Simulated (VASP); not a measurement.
# Te2Mo (P6_3/mmc) in VASP: relaxation of the atoms with PBE

Aim: the relaxation of the atoms of Te2Mo with PBE.

All numbers are computed with VASP 6.6.1; they aren't measurements. Logs are shortened: lines on timing, memory, paths and dates and some standing lists are left out, and cuts for length are marked.

### Step 1. The cell of the first run

The structure is hexagonal, space group P6_3/mmc (No. 194). The conventional cell has a = 3.519 Å, b = 3.519 Å, c = 13.964 Å, α = 90.00°, β = 90.00°, γ = 120.00°. Te (site symmetry 3m) has 3 Mo at 2.68 Å and 7 Te at 3.49 to 3.52 Å within 3.6 Å. Mo (site symmetry -6m2) has 6 Te at 2.68 Å and 6 Mo at 3.52 Å within 3.6 Å.

### Step 2. Relaxation of the atoms, PBE

Input file INCAR:

```
  PREC = Accurate
  ENCUT = 450
  EDIFF = 1E-7
  ISMEAR = 0
  SIGMA = 0.01
  LREAL = False
  LASPH = True
  NELM = 120
  ALGO = Normal
  ISIF = 2
  LWAVE = False
  LCHARG = False
  GGA = PE
  IBRION = 2
  NSW = 80
  EDIFFG = -0.003
  GGA_COMPAT = False
  NELMIN = 4
```

Input file KPOINTS:

```
regular mesh
0
Gamma
  9 9 3
```

Input file POSCAR:

```
Te2Mo
1.0
    3.5190000000      0.0000000000      0.0000000000
   -1.7595000000      3.0475433959      0.0000000000
    0.0000000000      0.0000000000     13.9640000000
Te Mo
4 2
Direct
    0.3333333333      0.6666666667      0.6250000000
    0.6666666667      0.3333333333      0.1250000000
    0.3333333333      0.6666666667      0.8750000000
    0.6666666667      0.3333333333      0.3750000000
    0.3333333333      0.6666666667      0.2500000000
    0.6666666667      0.3333333333      0.7500000000
```

Potentials or basis: VASP PAW PBE potentials, release 64 (Te, Mo_sv).

On the command line:

```sh
cat potpaw_PBE.64/Te/POTCAR potpaw_PBE.64/Mo_sv/POTCAR > POTCAR
mpirun -np 1 vasp_std > vasp.out
```

OUTCAR:

```text
PREC = Accurate
   ENCUT = 450
   EDIFF = 1E-7
   ISMEAR = 0
   LREAL = False
   LASPH = True
   NELM = 120
   ISIF = 2
   GGA = PE
   IBRION = 2
   NSW = 80
   EDIFFG = -0.003
   NELMIN = 4

 ion  position               nearest neighbor table
   1  0.333  0.667  0.625-   6 2.68   6 2.68   6 2.68   3 3.49
   2  0.667  0.333  0.125-   5 2.68   5 2.68   5 2.68   4 3.49
   3  0.333  0.667  0.875-   6 2.68   6 2.68   6 2.68   1 3.49
   4  0.667  0.333  0.375-   5 2.68   5 2.68   5 2.68   2 3.49
   5  0.333  0.667  0.250-   2 2.68   4 2.68   2 2.68   4 2.68   2 2.68   4 2.68
   6  0.667  0.333  0.750-   1 2.68   3 2.68   1 2.68   3 2.68   1 2.68   3 2.68

  LATTYP: Found a hexagonal cell.
 ALAT       =     3.5190000000
 C/A-ratio  =     3.9681727764

  Lattice vectors:

 A1 = (   3.5190000000,   0.0000000000,   0.0000000000)
 A2 = (  -1.7595000000,   3.0475433959,   0.0000000000)
 A3 = (   0.0000000000,   0.0000000000,  13.9640000000)

Analysis of symmetry for initial positions (statically):
=====================================================================
 Subroutine PRICEL returns:
 Original cell was already a primitive cell.

 Routine SETGRP: Setting up the symmetry group for a
 hexagonal supercell.

 Subroutine GETGRP returns: Found 24 space group operations
 (whereof 12 operations were pure point group operations)
 out of a pool of 24 trial point group operations.

The static configuration has the point symmetry D_3d.
 The point group associated with its full space group is D_6h.

Analysis of symmetry for dynamics (positions and initial velocities):
=====================================================================
 Subroutine PRICEL returns:
 Original cell was already a primitive cell.

 Routine SETGRP: Setting up the symmetry group for a
 hexagonal supercell.

 Subroutine GETGRP returns: Found 24 space group operations
 (whereof 12 operations were pure point group operations)
 out of a pool of 24 trial point group operations.

The dynamic configuration has the point symmetry D_3d.
 The point group associated with its full space group is D_6h.

 Subroutine INISYM returns: Found 24 space group operations
 (whereof 12 operations are pure point group operations),
 and found     1 'primitive' translations

----------------------------------------------------------------------------------------

                                     Primitive cell

  volume of cell :     149.7542

  direct lattice vectors                    reciprocal lattice vectors
     3.519000000  0.000000000  0.000000000     0.284171640  0.164066573  0.000000000
    -1.759500000  3.047543396  0.000000000     0.000000000  0.328133145  0.000000000
     0.000000000  0.000000000 13.964000000     0.000000000  0.000000000  0.071612718

  length of vectors
     3.519000000  3.519000000 13.964000000     0.328133145  0.328133145  0.071612718

  position of ions in fractional coordinates (direct lattice)
     0.333333333  0.666666667  0.625000000
     0.666666667  0.333333333  0.125000000
     0.333333333  0.666666667  0.875000000
     0.666666667  0.333333333  0.375000000
     0.333333333  0.666666667  0.250000000
     0.666666667  0.333333333  0.750000000

  ion indices of the primitive-cell ions
   primitive index   ion index
                 1           1
                 2           2
                 3           3
                 4           4
                 5           5
                 6           6

----------------------------------------------------------------------------------------

 KPOINTS: regular mesh

Automatic generation of k-mesh.
 Grid dimensions read from file:
 generate k-points for:    9    9    3

 Generating k-lattice:

  Cartesian coordinates                     Fractional coordinates (reciprocal lattice)
     0.031574627  0.018229619  0.000000000     0.111111111  0.000000000  0.000000000
     0.000000000  0.036459238  0.000000000     0.000000000  0.111111111  0.000000000
     0.000000000  0.000000000  0.023870906     0.000000000  0.000000000  0.333333333

  Length of vectors
     0.036459238  0.036459238  0.023870906

  Shift w.r.t. Gamma in fractional coordinates (k-lattice)
     0.000000000  0.000000000  0.000000000

 Subroutine IBZKPT returns following result:
 ===========================================

 Found     24 irreducible k-points:

 Following reciprocal coordinates:
            Coordinates               Weight
  0.000000  0.000000  0.000000      1.000000
  0.111111  0.000000  0.000000      6.000000
  0.222222  0.000000  0.000000      6.000000
  0.333333  0.000000  0.000000      6.000000
  0.444444  0.000000  0.000000      6.000000
  0.111111  0.111111  0.000000      6.000000
[... 16 lines left out ...]
  0.333333  0.222222  0.333333     24.000000
  0.333333  0.333333  0.333333      4.000000
   k-points           NKPTS =     24   k-points in BZ     NKDIM =     24   number of bands    NBANDS=     31
   number of dos      NEDOS =    301   number of ions     NIONS =      6
   total plane-waves  NPLWV =  56448
   dimension x,y,z NGX =    24 NGY =   24 NGZ =   98
   dimension x,y,z NGXF=    48 NGYF=   48 NGZF=  196
   ions per type =               4   2
   NGX,Y,Z   is equivalent  to a cutoff of  11.34, 11.34, 11.67 a.u.
   NGXF,Y,Z  is equivalent  to a cutoff of  22.68, 22.68, 23.33 a.u.
 SYSTEM =  unknown system
   PREC   = accura    normal or accurate (medium, high low for compatibility)
   ISTART =      0    job   : 0-new  1-cont  2-samecut
   ICHARG =      2    charge: 1-file 2-atom 10-const
   ISPIN  =      1    spin polarized calculation?
   LNONCOLLINEAR =      F non collinear calculations
   LSORBIT =      F    spin-orbit coupling
   LASPH  =      T    aspherical Exc in radial PAW
   ENCUT  =  450.0 eV  33.07 Ry    5.75 a.u.   6.09  6.09 24.15*2*pi/ulx,y,z
   NELM   =    120;   NELMIN=  4; NELMDL= -5     # of ELM steps
   EDIFF  = 0.1E-06   stopping-criterion for ELM
   LREAL  =      F    real-space projection
   EDIFFG = -.3E-02   stopping-criterion for IOM
   NSW    =     80    number of steps for IOM
   IBRION =      2    ionic relax: 0-MD 1-quasi-New 2-CG
   NFREE  =      1    steps in history (QN), initial steepest desc. (CG)
   ISIF   =      2    stress and relaxation
   ISYM   =      2    0-nonsym 1-usesym 2-fastsym
   POTIM  = 0.5000    time-step for ionic-motion
   TEBEG  =    0.0;   TEEND  =   0.0 temperature during run
   PSTRESS=    0.0 pullay stress
   NELECT =      52.0000    total number of electrons
   NUPDOWN=      -1.0000    fix difference up-down
   EMIN   =  10.00;   EMAX   =-10.00  energy-range for DOS
   EFERMI =   0.00;   METHOD = LEGACY
   ISMEAR =     0;   SIGMA  =   0.01  broadening in eV -4-tet -1-fermi 0-gaus
   EFERMI_NEDOS =   21; number of points for ismear=-14 and -15
   IALGO  =     38    algorithm
   IMIX   =      4    mixing-type and parameters
     AMIX     =   0.40;   BMIX     =  1.00
     AMIX_MAG =   1.60;   BMIX_MAG =  1.00
  volume/ion in A,a.u.               =      24.96       168.43
  Fermi-wavevector in a.u.,A,eV,Ry     =   1.150667  2.174445 18.014580  1.324034
  Thomas-Fermi vector in A             =   2.287329
   LORBIT       =      0    0 simple, 1 ext, 2 COOP (PROOUT), +10 PAW based schemes
   GGA     = PE    functional components
   LHFCALC =     F    Hartree Fock is set to
   AEXX    =    0.0000 exact exchange contribution
   IVDW    =     0    specifies the selected vdW correction
   LEPSILON=     F    determine dielectric tensor
   LRPA    =     F    only Hartree local field effects (RPA)
 conjugate gradient relaxation of ions
 non-spin polarized calculation
 Gauss-broadening in eV      SIGMA  =   0.01
  energy-cutoff  :      450.00
  volume of cell :      149.75
 maximum number of plane-waves:      3294
   NGX = 13   NGY = 13   NGZ = 49

--------------------------------------- Ionic step        1  -------------------------------------------

 number of electron      52.0000007 magnetization

 Free energy of the ion-electron system (eV)
  ---------------------------------------------------
  ext. energy  EPLUGINS =         0.00000000
  ---------------------------------------------------
  free energy    TOTEN  =       -35.84484373 eV

  energy without entropy =      -35.84484373  energy(sigma->0) =      -35.84484373

------------------------ aborting loop because EDIFF is reached ----------------------------------------

  FORCE on cell =-STRESS in cart. coord.  units (eV):
  Direction    XX          YY          ZZ          XY          YZ          ZX
  --------------------------------------------------------------------------------------
  -------------------------------------------------------------------------------------
  Total        4.7173121      4.7173121      8.8323749      0.0000000      0.0000000     -0.0000000
  in kB       50.4691731     50.4691731     94.4950529      0.0000000      0.0000000     -0.0000000
  external PRESSURE =      65.1444663 kB  Pullay stress =       0.0000000 kB
[... 65 lines left out ...]
  energy  without entropy=      -35.9815587370  energy(sigma->0) =      -35.98155874

--------------------------------------- Ionic step        3  -------------------------------------------

 number of electron      52.0000007 magnetization

 Free energy of the ion-electron system (eV)
  ---------------------------------------------------
  ext. energy  EPLUGINS =         0.00000000
  ---------------------------------------------------
  free energy    TOTEN  =       -35.99080861 eV

  energy without entropy =      -35.99080861  energy(sigma->0) =      -35.99080861

 E-fermi :   8.2779     XC(G=0): -10.4569

 val. band max:        8.1496537074   @ k =   0.0000   0.0000   0.0000
 cond. band min:       8.9144681965   @ k =   0.2222   0.2222   0.0000
 fundamental gap:      0.7648144891
 Fermi energy:         8.2779472696

 k-point     1 :       0.0000    0.0000    0.0000
  band No.  band energies     occupation
      1     -52.6643      2.00000
      2     -52.6643      2.00000
      3     -26.8297      2.00000
      4     -26.8297      2.00000
      5     -26.7028      2.00000
      6     -26.7028      2.00000
[... 838 lines left out ...]
  FREE ENERGIE OF THE ION-ELECTRON SYSTEM (eV)
  ---------------------------------------------------
  free  energy   TOTEN  =       -35.9908086074 eV

  energy  without entropy=      -35.9908086074  energy(sigma->0) =      -35.99080861

 reached required accuracy - stopping structural energy minimisation
```

It took 2.1 min on 1 thread of AMD EPYC 9R45 (Zen 5), shared host; peak memory 0.24 GiB.

What came out:

```yaml
Free_energy: -35.9908 eV
Energy_gained_by_relaxing: 24.3 meV/atom
Ionic_steps: 3
Pressure_after_relaxing: 2.1 GPa
Band_gap_on_the_k_mesh: 0.76 eV (least direct gap 1.05 eV)
```

Forces in eV/Å, atoms in the order of the input:
```
Te   0.000  0.000  0.003
Te   0.000  0.000  0.003
Te   0.000  0.000 -0.003
Te   0.000  0.000 -0.003
Mo   0.000  0.000  0.000
Mo   0.000  0.000  0.000
```

The path:
```csv
step,energy change (eV),largest force (eV/Å),pressure (GPa)
1,0.0000,1.0759,6.51
2,-0.1367,0.2599,3.18
3,-0.1460,0.0027,2.11
```

Final structure:
```
Te Mo
1.0
     3.51900    0.00000    0.00000
    -1.75950    3.04754    0.00000
     0.00000    0.00000   13.96400
Te Mo
4 2
Direct
  0.33333 0.66667 0.61998
  0.66667 0.33333 0.11998
  0.33333 0.66667 0.88002
  0.66667 0.33333 0.38002
  0.33333 0.66667 0.25000
  0.66667 0.33333 0.75000
```

Caveat: spin-orbit coupling is left out, which moves the levels of the heavy elements; an odd mesh through Γ misses points on the zone boundary, where band edges can lie; this functional lacks dispersion, which binds the layers, so the pressure and a relaxed spacing across them are unreliable. A hybrid or GW would open this gap; PBE tends to underestimate it.
